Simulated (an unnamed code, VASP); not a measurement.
**One calculation of WSe2, two programs**

The input POSCAR:

```
WSe2
1.0
    3.4114494262      0.0000000000      0.0000000000
   -1.7057247131      2.9544018668      0.0000000000
    0.0000000000      0.0000000000     15.7574204158
W Se
1 2
Direct
    0.0000000000      0.0000000000      0.0000000000
    0.3333333333      0.6666666667      0.0997865200
    0.3333333333      0.6666666667      0.9002134800
```

File INCAR.step1:

```
SYSTEM = WSe2
  ALGO = Normal
  EDIFF = 1E-4
  ENCUT = 520
  GGA = PE
  ISMEAR = 0
  LASPH = .TRUE.
  LCHARG = .FALSE.
  LREAL = .FALSE.
  LWAVE = .TRUE.
  NBANDS = 20
  NELM = 80
  PREC = Accurate
  SIGMA = 0.05
```

Contents of INCAR.step2:

```
SYSTEM = WSe2
  ALGO = Normal
  EDIFF = 1E-7
  ENCUT = 520
  ISIF = 2
  ISMEAR = 0
  ISTART = 1
  LASPH = .TRUE.
  LCHARG = .FALSE.
  LMIXTAU = .TRUE.
  LREAL = .FALSE.
  LWAVE = .FALSE.
  METAGGA = R2SCAN
  NBANDS = 20
  NELM = 80
  PREC = Accurate
  SIGMA = 0.05
```

The input KPOINTS:

```
k-points
0
G
  12 12 2
  0 0 0
```

Input for the unnamed code:

```yaml
crystal:
  lattice:
    - [3.4114494262, 0.0, 0.0]
    - [-1.7057247131, 2.9544018668, 0.0]
    - [0.0, 0.0, 15.7574204158]
  atoms:
    - { symbol: W, position: [0.0, 0.0, 0.0] }
    - { symbol: Se, position: [0.3333333333, 0.6666666667, 0.09978652] }
    - { symbol: Se, position: [0.3333333333, 0.6666666667, 0.90021348] }
basis:
  ecutwfc: 500
kpoints:
  mp_grid: { grid: [12, 12, 2] }
hamiltonian:
  xc: r2scan
scf:
  occupations: { method: gaussian, width: 0.05 }
output:
  forces: true
  stress: true
  eigenvalues: true
```

Alike in both runs: task single point; functional r2SCAN; k mesh 12 × 12 × 2; occupations gaussian, width 0.05 eV; no spin polarisation.

```csv
,VASP,unnamed code
version,VASP 6.6.1,unnamed code
potentials or method,"VASP PAW PBE potentials, release 64 (W_sv, Se)","scalar-relativistic, plane waves, PAW"
plane-wave cutoff (eV),520,500
valence electrons in the cell,26,46
```

The unnamed code gave:

- gap on the k mesh at the Fermi level (eV): 0.90
- least direct gap on the mesh (eV): 1.22
- rms of the force components (eV/Å): 0.508

What did VASP give for the same quantities?

gap on the k mesh at the Fermi level (eV): 0.89; least direct gap on the mesh (eV): 1.21; rms of the force components (eV/Å): 0.530.

VASP's potentials were made for PBE, not for r2SCAN. Atom by atom the forces differ by 0.022 eV/Å (rms over components). VASP's potentials hold 26 valence electrons a cell and the unnamed code's 46, so a difference there can come from the potentials and not from the codes.

Spin-orbit coupling is off throughout.

Time and hardware:

|  | unnamed code | VASP |
| --- | --- | --- |
| wall time | 53 s | not given |
| run on | 1 thread | 1 core |
| processor | Intel Xeon at 2.5 GHz (Skylake/Cascade Lake) | AMD EPYC 9R45 (Zen 5) |
| launch command | `dft run input.yaml --threads 1 --pin off --max-ram 2560MiB --backend cpu --events-out ev --progress --plain --runs-dir out` | `mpirun -np 1 vasp_std > vasp.out` |

Each time is that of a single run on a shared host, so it is rough. A time includes anything else that the run computed. The unnamed code was a development build.
